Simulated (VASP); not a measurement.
Input of a VASP 6.6.1 run:

File INCAR:

```
PREC = Accurate ; ENCUT = 520
EDIFF = 1E-6 ; ISMEAR = -1
SIGMA = 0.01 ; LREAL = Auto
LASPH = True ; NELM = 120
ALGO = Normal ; ISIF = 2
LWAVE = False ; LCHARG = True
GGA = PE ; LELF = True
LVHAR = True ; NELECT = 130.0
NBANDS = 88 ; GGA_COMPAT = False
```

The input KPOINTS:

```
Automatic mesh
0
Gamma
  1 1 1
```

The input POSCAR:

```
AlSi16C16
1.0
    6.1879230300      0.0000000600      0.0000000000
   -3.0939615600      5.3588985100      0.0000000000
    0.0000000000      0.0000000000     10.1287833600
Si C Al
16 16 1
Direct
    0.3291185876      0.1514538816      0.9351816169
    0.1711232726      0.3393111451      0.4361512970
    0.0196689426      0.0147086194      0.6628025066
   -0.0051514293     -0.0010558139      0.1948915215
    0.3239478121      0.6550013914      0.9454983545
    0.1671744312      0.8346278590      0.4265957565
    0.0073429372      0.5111610146      0.6829563585
    0.0019119243      0.5028290786      0.1990896565
    0.8395132277      0.1768542449      1.0371171568
    0.6646371407      0.3368753778      0.4375565991
    0.4991232896      0.0106583414      0.6699982376
    0.5007006373     -0.0023086890      0.1931907249
    0.8381456941      0.6489579796      0.9488235318
    0.6619798028      0.8290141998      0.4341496746
    0.4993238557      0.5010119085      0.6892178213
    0.4971503348      0.4928454915      0.1912824997
    0.3352393297      0.1671908841      0.7428075745
    0.1703194810      0.3360716734      0.2508497723
    0.0030852457     -0.0013467320      0.4828650023
   -0.0045440070     -0.0113252751     -0.0000136245
    0.3499795905      0.6816583617      0.7561902282
    0.1663552940      0.8347840478      0.2433967548
    0.0042457563      0.5115129526      0.4958574808
    0.0086356033      0.5059004186      0.0117718975
    0.8385236977      0.1693861057      0.7043330622
    0.6653091258      0.3339688103      0.2512960254
    0.4929135102     -0.0023042104      0.4883402897
    0.4988768575     -0.0102491267     -0.0002507705
    0.8313292008      0.6860137290      0.7569527087
    0.6589405164      0.8213428473      0.2483051429
    0.4999074942      0.5023605065      0.5044683866
    0.4980088295      0.4862058808     -0.0018495805
   -0.2592562731     -0.0664729858      0.8450586508
```

Potentials or basis: VASP PAW PBE potentials, release 64 (Si, C, Al).

The run is started by

```console
$ cat potpaw_PBE.64/Si/POTCAR potpaw_PBE.64/C/POTCAR potpaw_PBE.64/Al/POTCAR > POTCAR
$ mpirun -np 1 vasp_gam > vasp.out
```

Predict the largest force.

1.009 eV/Å.

Forces in eV/Å, atoms in the order of the input:
```
Si  -0.053 -0.014 -0.065
Si   0.018 -0.017  0.028
Si   0.045  0.103  0.234
Si   0.032  0.008 -0.072
Si  -0.013 -0.010  0.069
Si  -0.003  0.033  0.039
Si   0.027  0.021  0.039
Si   0.014  0.016  0.035
Si   0.064  0.030 -0.165
Si   0.032  0.016 -0.008
Si   0.018  0.090 -0.064
Si   0.025  0.027 -0.021
Si   0.017  0.029  0.023
Si   0.056  0.038  0.009
Si   0.067 -0.030 -0.060
Si   0.004  0.000  0.000
C    0.140  0.025 -0.080
C   -0.006 -0.010  0.001
C    0.031  0.013  0.160
C   -0.022  0.010 -0.118
C    0.089  0.047  0.012
C    0.008  0.021  0.001
C    0.031  0.021  0.008
C   -0.002  0.009  0.024
C    0.003  0.039  0.120
C    0.038  0.011 -0.018
C    0.047  0.017 -0.041
C    0.030  0.031 -0.060
C    0.031 -0.017  0.039
C    0.028  0.025 -0.019
C    0.028  0.019 -0.060
C   -0.012 -0.001  0.018
Al  -0.810 -0.602 -0.009
```

Caveat: the k points lie up to 1.17 Å⁻¹ apart, too coarse for converged energies, forces and pressures; the cell carries a net charge on a neutralising background, which shifts energy and pressure.

Timing: the PBE single point behind this (33 atoms in its input) took 3.2 min of wall time on one MPI rank of Intel Xeon 8259CL. The host was shared, so the time is rough.
